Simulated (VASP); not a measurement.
# Mo: single point with PBEsol

Mo:

```
Mo
1.0
    -1.52554    1.52554    1.48642
     1.52554   -1.52554    1.48642
     1.52554    1.52554   -1.48642
Mo
1
Cartesian
  0.0000 0.0000 0.0000
```

This cell differs from its parent crystal: strain -0.025 along x and y, -0.050 along z.

* Program: VASP 6.6.1
* Task: single point
* Functional: PBEsol
* Potentials or basis: VASP PAW PBE potentials, release 64 (Mo_sv)
* Cutoff: 520 eV
* k mesh: 26 × 26 × 26
* Occupations: gaussian, width 0.15 eV
* Spin: no spin polarisation
* Dipole correction: no
* Further INCAR settings: ALGO = Fast; EDIFF = 1e-06; NBANDS = 13

The pressure is 36.3 GPa and the band gap on the k mesh is zero (bands 7 and 8 overlap by 6.30 eV).

Stress tensor (GPa, compression positive):
```
32.66  0.00  0.00
 0.00 32.66  0.00
 0.00  0.00 43.48
```

Levels at points of the mesh, in eV from the Fermi level:
```csv
k point,band 5,band 6,band 7,band 8,band 9,band 10
"(0.00, 0.00, 0.00)",-7.65,-1.87,-1.51,-1.51,1.61,2.08
"(0.50, 0.00, 0.00)",-6.17,-4.18,2.05,2.24,2.87,5.71
"(0.50, 0.50, 0.00)",-6.10,-3.80,1.67,1.99,2.56,5.64
"(0.50, 0.50, 0.50)",-6.54,-6.46,4.71,4.71,4.82,9.81
```

Run time: 5.6 min on 1 thread of Intel Xeon 8259CL, with other jobs on the host, peak memory 0.32 GiB.

Caveat: the cell differs from its parent crystal (strain -0.025 along x and y, -0.050 along z); the stress differs along the axes, from 33 to 43 GPa; the PAW data sets were made with another functional, which shifts forces and pressure a little.
